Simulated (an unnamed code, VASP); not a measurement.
# Two plane-wave programs on Sr2YBiO6

```
Sr Y Bi O
1.0
     8.54767    0.00000    0.00000
     0.00000    8.54767    0.00000
     0.00000    0.00000    8.54767
Sr Y Bi O
8 4 4 24
Cartesian
  4.2738 4.2738 4.2738
  0.0000 0.0000 0.0000
  0.0000 0.0000 4.2738
  0.0000 4.2738 0.0000
  4.2738 0.0000 0.0000
  4.2738 4.2738 0.0000
  4.2738 0.0000 4.2738
  0.0000 4.2738 4.2738
  2.1369 2.1369 2.1369
  2.1369 6.4107 6.4107
  6.4107 2.1369 6.4107
  6.4107 6.4107 2.1369
  6.4107 6.4107 6.4107
  6.4107 2.1369 2.1369
  2.1369 6.4107 2.1369
  2.1369 2.1369 6.4107
  1.8354 2.5130 4.3307
  1.8354 6.0347 4.2169
  6.7123 2.5130 4.2169
  6.7123 6.0347 4.3307
  2.5130 4.3307 1.8354
  6.0347 4.2169 1.8354
  2.5130 4.2169 6.7123
  6.0347 4.3307 6.7123
  4.3307 1.8354 2.5130
  4.2169 1.8354 6.0347
  4.2169 6.7123 2.5130
  4.3307 6.7123 6.0347
  2.4384 1.7608 8.4908
  2.4384 6.7868 0.0569
  6.1092 1.7608 0.0569
  6.1092 6.7868 8.4908
  1.7608 8.4908 2.4384
  6.7868 0.0569 2.4384
  1.7608 0.0569 6.1092
  6.7868 8.4908 6.1092
  8.4908 2.4384 1.7608
  0.0569 2.4384 6.7868
  0.0569 6.1092 1.7608
  8.4908 6.1092 6.7868
```

Alike in both runs: task electric field gradients; functional r2SCAN; k mesh 3 × 3 × 3; occupations fermi-dirac, width 0.02 eV; no spin polarisation.

|  | VASP | unnamed code |
| --- | --- | --- |
| version | VASP 6.6.1 | unnamed code |
| potentials or method | VASP PAW PBE potentials, release 64 (Sr_sv, Y_sv, Bi_d, O) | plane-wave PAW, scalar-relativistic |
| plane-wave cutoff (eV) | 520 | 500 |
| valence electrons in the cell | 328 | 328 |

```csv
,VASP,unnamed code,unnamed code less VASP
gap on the k mesh at the Fermi level (eV),2.40,2.42,+0.025
pressure (GPa),-4.5,-4.9,-0.45
rms of the force components (eV/Å),0.142,0.170,+0.0274
size of Vzz on the site where it differs most (V/Å²),140.3,142.5,+2.25
```

VASP's potentials were made for PBE, not for r2SCAN. Atom by atom the forces differ by 0.031 eV/Å (rms over components). With one functional, cell and mesh, what is left measures potentials, basis and numerics.

Spin-orbit coupling is off throughout.

Time and hardware:

- unnamed code: 71 s of wall time on 1 thread of an Intel Xeon Platinum 8375C (Ice Lake), started by `dft run input.yaml --threads 1 --pin off --max-ram 2560MiB --backend cpu --events-out ev --progress --plain --runs-dir out`.

Each time is that of a single run on a host shared with other jobs, which can slow it. A run may also have computed things that aren't shown. The unnamed code was a development build. These times show the scale of the cost.
